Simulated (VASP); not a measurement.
# InSe (Cm) in VASP: single point with PBE

Aim: the single point of InSe with PBE.

Program: VASP 6.6.1. These are calculated values, not measurements. Logs are shortened: lines on timing, memory, paths and dates and some standing lists are left out, and cuts for length are marked.

## (1) The cell of the first run

Symmetry: Cm, No. 8, monoclinic system. The conventional cell has a = 11.736 Å, b = 4.110 Å, c = 4.610 Å, α = 90.00°, β = 110.30°, γ = 90.00°. In (site symmetry m) has 5 Se at 2.58 to 3.51 Å and 3 In at 2.79 to 3.70 Å within 3.8 Å. Within 3.8 Å of In (site symmetry m) lie 5 Se at 2.54 to 3.52 Å and 3 In at 2.79 to 3.70 Å. Within 3.6 Å of Se (site symmetry m) lie 5 In at 2.58 to 3.52 Å and 3 Se at 3.51 to 3.52 Å. Within 3.6 Å of Se (site symmetry m) lie 5 In at 2.54 to 3.51 Å and 3 Se at 3.51 to 3.52 Å.

## (2) Single point, PBE

Contents of INCAR:

```
SYSTEM = InSe
  ALGO = Normal
  EDIFF = 1E-6
  ENCUT = 500
  GGA = PE
  GGA_COMPAT = .FALSE.
  ISIF = 2
  ISMEAR = 0
  LASPH = .TRUE.
  LCHARG = .FALSE.
  LREAL = .FALSE.
  LWAVE = .FALSE.
  NBANDS = 27
  NELM = 120
  PREC = Accurate
  SIGMA = 0.05
```

Contents of KPOINTS:

```
k-points
0
G
  8 8 8
  0 0 0
```

Contents of POSCAR:

```
InSe
1.0
    0.0000000000      4.1100000000      0.0000000000
   -1.5994149714      0.0000000000      4.3236525935
    5.8679031274     -2.0550000000      0.0000000000
In Se
2 2
Direct
    0.8840000000      0.0050000000      0.7680000000
    0.1202604657      0.9950000000      0.2405209314
    0.6600000000      0.6420000000      0.3200000000
    0.3400000000      0.3580000000      0.6800000000
```

Potentials or basis: VASP PAW PBE potentials, release 64 (In_d, Se).

Run with:

```console
$ cat potpaw_PBE.64/In_d/POTCAR potpaw_PBE.64/Se/POTCAR > POTCAR
$ mpirun -np 1 vasp_std > vasp.out
```

OUTCAR:

```text
SYSTEM = InSe
   EDIFF = 1E-6
   ENCUT = 500
   GGA = PE
   ISIF = 2
   ISMEAR = 0
   LASPH = .TRUE.
   LREAL = .FALSE.
   NELM = 120
   PREC = Accurate

 ion  position               nearest neighbor table
   1  0.884  0.005  0.768-   3 2.58   4 2.78   4 2.78   2 2.79   2 3.70   2 3.70
   2  0.120  0.995  0.241-   4 2.54   3 2.76   3 2.76   1 2.79   1 3.70   1 3.70
   3  0.660  0.642  0.320-   1 2.58   2 2.76   2 2.76
   4  0.340  0.358  0.680-   2 2.54   1 2.78   1 2.78

  LATTYP: Found a base centered monoclinic cell.
 ALAT       =    11.7358062548
 B/A-ratio  =     0.3502102805
 C/A-ratio  =     0.3928149375
 COS(beta)  =    -0.3469446793

  Lattice vectors:

 A1 = (   5.8679031274,  -2.0550000000,   0.0000000000)
 A2 = (   5.8679031274,   2.0550000000,   0.0000000000)
 A3 = (  -1.5994149714,   0.0000000000,   4.3236525935)

Analysis of symmetry for initial positions (statically):
=====================================================================
 Subroutine PRICEL returns:
 Original cell was already a primitive cell.

 Routine SETGRP: Setting up the symmetry group for a
 base centered monoclinic supercell.

 Subroutine GETGRP returns: Found  2 space group operations
 (whereof  2 operations were pure point group operations)
 out of a pool of  4 trial point group operations.

The static configuration has the point symmetry C_1h.

Analysis of symmetry for dynamics (positions and initial velocities):
=====================================================================
 Subroutine PRICEL returns:
 Original cell was already a primitive cell.

 Routine SETGRP: Setting up the symmetry group for a
 base centered monoclinic supercell.

 Subroutine GETGRP returns: Found  2 space group operations
 (whereof  2 operations were pure point group operations)
 out of a pool of  4 trial point group operations.

The dynamic configuration has the point symmetry C_1h.

 Subroutine INISYM returns: Found  2 space group operations
 (whereof  2 operations are pure point group operations),
 and found     1 'primitive' translations

----------------------------------------------------------------------------------------

                                     Primitive cell

  volume of cell :     104.2739

  direct lattice vectors                    reciprocal lattice vectors
     0.000000000  4.110000000  0.000000000     0.085209314  0.243309002  0.031520815
    -1.599414971  0.000000000  4.323652594     0.000000000  0.000000000  0.231285927
     5.867903127 -2.055000000  0.000000000     0.170418628  0.000000000  0.063041630

  length of vectors
     4.110000000  4.610000000  6.217339633     0.259718039  0.231285927  0.181705134

  position of ions in fractional coordinates (direct lattice)
     0.884000000  0.005000000  0.768000000
     0.120260466  0.995000000  0.240520931
     0.660000000  0.642000000  0.320000000
     0.340000000  0.358000000  0.680000000

  ion indices of the primitive-cell ions
   primitive index   ion index
                 1           1
                 2           2
                 3           3
                 4           4

----------------------------------------------------------------------------------------

 KPOINTS: k-points

Automatic generation of k-mesh.
 Grid dimensions read from file:
 generate k-points for:    8    8    8

 Generating k-lattice:

  Cartesian coordinates                     Fractional coordinates (reciprocal lattice)
     0.010651164  0.030413625  0.003940102     0.125000000  0.000000000  0.000000000
     0.000000000  0.000000000  0.028910741     0.000000000  0.125000000  0.000000000
     0.021302328  0.000000000  0.007880204     0.000000000  0.000000000  0.125000000

  Length of vectors
     0.032464755  0.028910741  0.022713142

  Shift w.r.t. Gamma in fractional coordinates (k-lattice)
     0.000000000  0.000000000  0.000000000

 Subroutine IBZKPT returns following result:
 ===========================================

 Found    150 irreducible k-points:

 Following reciprocal coordinates:
            Coordinates               Weight
  0.000000  0.000000  0.000000      1.000000
  0.125000  0.000000  0.000000      4.000000
  0.250000  0.000000  0.000000      4.000000
  0.375000 -0.000000  0.000000      4.000000
  0.500000  0.000000  0.000000      2.000000
  0.000000  0.125000  0.000000      2.000000
[... 16 lines left out ...]
  0.125000  0.375000  0.000000      4.000000
  0.250000  0.375000  0.000000      4.000000
 [... further k-points ...]
   k-points           NKPTS =    150   k-points in BZ     NKDIM =    150   number of bands    NBANDS=     27
   number of dos      NEDOS =    301   number of ions     NIONS =      4
   total plane-waves  NPLWV =  51840
   dimension x,y,z NGX =    30 NGY =   36 NGZ =   48
   dimension x,y,z NGXF=    60 NGYF=   72 NGZF=   96
   ions per type =               2   2
   NGX,Y,Z   is equivalent  to a cutoff of  12.13, 12.98, 12.83 a.u.
   NGXF,Y,Z  is equivalent  to a cutoff of  24.27, 25.96, 25.67 a.u.
 SYSTEM =  InSe
   PREC   = accura    normal or accurate (medium, high low for compatibility)
   ISTART =      0    job   : 0-new  1-cont  2-samecut
   ICHARG =      2    charge: 1-file 2-atom 10-const
   ISPIN  =      1    spin polarized calculation?
   LNONCOLLINEAR =      F non collinear calculations
   LSORBIT =      F    spin-orbit coupling
   LASPH  =      T    aspherical Exc in radial PAW
   ENCUT  =  500.0 eV  36.75 Ry    6.06 a.u.   7.49  8.41 11.34*2*pi/ulx,y,z
   NELM   =    120;   NELMIN=  2; NELMDL= -5     # of ELM steps
   EDIFF  = 0.1E-05   stopping-criterion for ELM
   LREAL  =      F    real-space projection
   EDIFFG = 0.1E-04   stopping-criterion for IOM
   NSW    =      0    number of steps for IOM
   IBRION =     -1    ionic relax: 0-MD 1-quasi-New 2-CG
   NFREE  =      0    steps in history (QN), initial steepest desc. (CG)
   ISIF   =      2    stress and relaxation
   ISYM   =      2    0-nonsym 1-usesym 2-fastsym
   POTIM  = 0.5000    time-step for ionic-motion
   TEBEG  =    0.0;   TEEND  =   0.0 temperature during run
   PSTRESS=    0.0 pullay stress
   NELECT =      38.0000    total number of electrons
   NUPDOWN=      -1.0000    fix difference up-down
   EMIN   =  10.00;   EMAX   =-10.00  energy-range for DOS
   EFERMI =   0.00;   METHOD = LEGACY
   ISMEAR =     0;   SIGMA  =   0.05  broadening in eV -4-tet -1-fermi 0-gaus
   EFERMI_NEDOS =   21; number of points for ismear=-14 and -15
   IALGO  =     38    algorithm
   IMIX   =      4    mixing-type and parameters
     AMIX     =   0.40;   BMIX     =  1.00
     AMIX_MAG =   1.60;   BMIX_MAG =  1.00
  volume/ion in A,a.u.               =      26.07       175.92
  Fermi-wavevector in a.u.,A,eV,Ry     =   1.169349  2.209749 18.604297  1.367377
  Thomas-Fermi vector in A             =   2.305823
   LORBIT       =      0    0 simple, 1 ext, 2 COOP (PROOUT), +10 PAW based schemes
   GGA     = PE    functional components
   LHFCALC =     F    Hartree Fock is set to
   AEXX    =    0.0000 exact exchange contribution
   IVDW    =     0    specifies the selected vdW correction
   LEPSILON=     F    determine dielectric tensor
   LRPA    =     F    only Hartree local field effects (RPA)
 non-spin polarized calculation
 Gauss-broadening in eV      SIGMA  =   0.05
  energy-cutoff  :      500.00
  volume of cell :      104.27
 maximum number of plane-waves:      2683
 NGX is ok and might be reduce to    30

 number of electron      37.9999995 magnetization

 Free energy of the ion-electron system (eV)
  ---------------------------------------------------
  ext. energy  EPLUGINS =         0.00000000
  ---------------------------------------------------
  free energy    TOTEN  =       -13.88044741 eV

  energy without entropy =      -13.88044741  energy(sigma->0) =      -13.88044741

 E-fermi :   5.1078     XC(G=0):  -9.5755

 val. band max:        4.8953134895   @ k =   0.0000  -0.3750   0.2500
 cond. band min:       5.8661249792   @ k =   0.0000  -0.0000   0.3750
 fundamental gap:      0.9708114897
 Fermi energy:         5.1078039956

 k-point     1 :       0.0000    0.0000    0.0000
  band No.  band energies     occupation
      1      -9.7757      2.00000
      2      -9.6686      2.00000
      3      -9.4088      2.00000
      4      -9.4001      2.00000
      5      -9.3688      2.00000
      6      -9.3626      2.00000
[... 19 lines left out ...]
     26      11.9045      0.00000
     27      13.5843      0.00000

 k-point     2 :       0.1250    0.0000    0.0000
  band No.  band energies     occupation
      1      -9.7716      2.00000
      2      -9.6674      2.00000
      3      -9.4414      2.00000
      4      -9.4033      2.00000
      5      -9.3780      2.00000
      6      -9.3565      2.00000
[... 19 lines left out ...]
     26      11.9345      0.00000
     27      13.5326      0.00000

 k-point     3 :       0.2500    0.0000    0.0000
  band No.  band energies     occupation
      1      -9.7611      2.00000
      2      -9.6726      2.00000
      3      -9.4917      2.00000
      4      -9.4168      2.00000
      5      -9.3826      2.00000
      6      -9.3589      2.00000
[... 19 lines left out ...]
     26      12.0421      0.00000
     27      12.9840      0.00000

 k-point     4 :       0.3750   -0.0000    0.0000
  band No.  band energies     occupation
      1      -9.7477      2.00000
      2      -9.6926      2.00000
      3      -9.5034      2.00000
      4      -9.4501      2.00000
      5      -9.3723      2.00000
      6      -9.3677      2.00000
[... 19 lines left out ...]
     26      12.6365      0.00000
     27      13.2329      0.00000
[... 516 lines left out ...]
      4      -9.3895      2.00000
      5      -9.3729      2.00000
      6      -9.3637      2.00000
[... 19 lines left out ...]
     26      11.6924      0.00000
     27      12.9970      0.00000

 k-point    23 :       0.1250    0.3750    0.0000
  band No.  band energies     occupation
      1      -9.7923      2.00000
      2      -9.6744      2.00000
      3      -9.4412      2.00000
      4      -9.3912      2.00000
      5      -9.3814      2.00000
      6      -9.3534      2.00000
[... 19 lines left out ...]
     26      11.5866      0.00000
     27      13.1657      0.00000

 k-point    24 :       0.2500    0.3750    0.0000
  band No.  band energies     occupation
      1      -9.7945      2.00000
      2      -9.6856      2.00000
      3      -9.4984      2.00000
      4      -9.4287      2.00000
      5      -9.3719      2.00000
      6      -9.3618      2.00000
[... 19 lines left out ...]
     26      11.6436      0.00000
     27      13.5119      0.00000

 [... further k-points ...]

------------------------ aborting loop because EDIFF is reached ----------------------------------------

  FORCE on cell =-STRESS in cart. coord.  units (eV):
  Direction    XX          YY          ZZ          XY          YZ          ZX
  --------------------------------------------------------------------------------------
  -------------------------------------------------------------------------------------
  Total        3.4462985      1.1800835      1.9456996      0.0000000      0.0000000      1.7730406
  in kB       52.9526772     18.1320860     29.8958450      0.0000000      0.0000000     27.2429241
  external PRESSURE =      33.6602027 kB  Pullay stress =       0.0000000 kB

 VOLUME and BASIS-vectors are now :
 -----------------------------------------------------------------------------
  energy-cutoff  :      500.00
  volume of cell :      104.27
      direct lattice vectors                 reciprocal lattice vectors
     0.000000000  4.110000000  0.000000000     0.085209314  0.243309002  0.031520815
    -1.599414971  0.000000000  4.323652594     0.000000000  0.000000000  0.231285927
     5.867903127 -2.055000000  0.000000000     0.170418628  0.000000000  0.063041630

 POSITION                                       TOTAL-FORCE (eV/Angst)
 -----------------------------------------------------------------------------------
      4.49855      2.05500      0.02162         0.241316      0.000000      0.510521
     -0.18006      0.00000      4.30203        -0.492697     -0.000000     -0.636511
      0.85090      2.05500      2.77578        -0.712941     -0.000000     -0.230217
      3.41758      0.00000      1.54787         0.964323     -0.000000      0.356208
 -----------------------------------------------------------------------------------
    total drift:                                0.000401     -0.000051      0.000050

  FREE ENERGIE OF THE ION-ELECTRON SYSTEM (eV)
  ---------------------------------------------------
  free  energy   TOTEN  =       -13.8804474123 eV

  energy  without entropy=      -13.8804474123  energy(sigma->0) =      -13.88044741
```

Run time: 8.6 min. Hardware: 1 thread of Oxide Virtual Turin-like, shared host; peak memory 0.43 GiB.

Results:

| Property | Result |
| --- | --- |
| Free energy | -13.8804 eV |
| Pressure | 3.4 GPa |
| Largest force | 1.028 eV/Å |
| Band gap on the k mesh | 0.97 eV (least direct gap 1.35 eV) |

Forces in eV/Å, atoms in the order of the input:
```
In   0.241  0.000  0.511
In  -0.493  0.000 -0.637
Se  -0.713  0.000 -0.230
Se   0.964  0.000  0.356
```

Levels at points of the mesh, in eV from the valence-band top:
| k point | band 15 | band 16 | band 17 | band 18 | band 19 | band 20 | band 21 | band 22 | band 23 | band 24 |
| --- | --- | --- | --- | --- | --- | --- | --- | --- | --- | --- |
| (0.00, 0.00, 0.00) | -3.98 | -2.75 | -2.31 | -1.73 | -1.12 | 2.81 | 3.50 | 4.42 | 4.73 | 5.40 |
| (0.50, 0.00, 0.00) | -2.35 | -2.03 | -1.68 | -1.53 | -1.17 | 1.54 | 2.47 | 3.20 | 3.37 | 4.31 |
| (0.00, 0.50, 0.00) | -2.12 | -1.63 | -1.59 | -1.15 | -0.35 | 1.11 | 2.40 | 3.46 | 3.64 | 5.47 |
| (0.50, 0.50, 0.00) | -4.01 | -3.25 | -2.75 | -2.38 | -1.62 | 2.21 | 3.37 | 4.06 | 4.72 | 6.43 |
| (0.00, 0.00, 0.50) | -2.70 | -2.60 | -1.19 | -0.63 | -0.29 | 1.07 | 2.97 | 3.04 | 4.56 | 5.78 |
| (0.00, 0.50, 0.50) | -2.34 | -1.47 | -1.40 | -1.33 | -0.48 | 2.41 | 3.00 | 3.27 | 3.96 | 4.97 |

Caveat: the cell stands under pressure; spin-orbit coupling is left out, which moves the levels of the heavy elements; forces of over 1 eV/Å act on the atoms, so gaps and moduli don't describe the material at rest. A k mesh can miss the band edges.
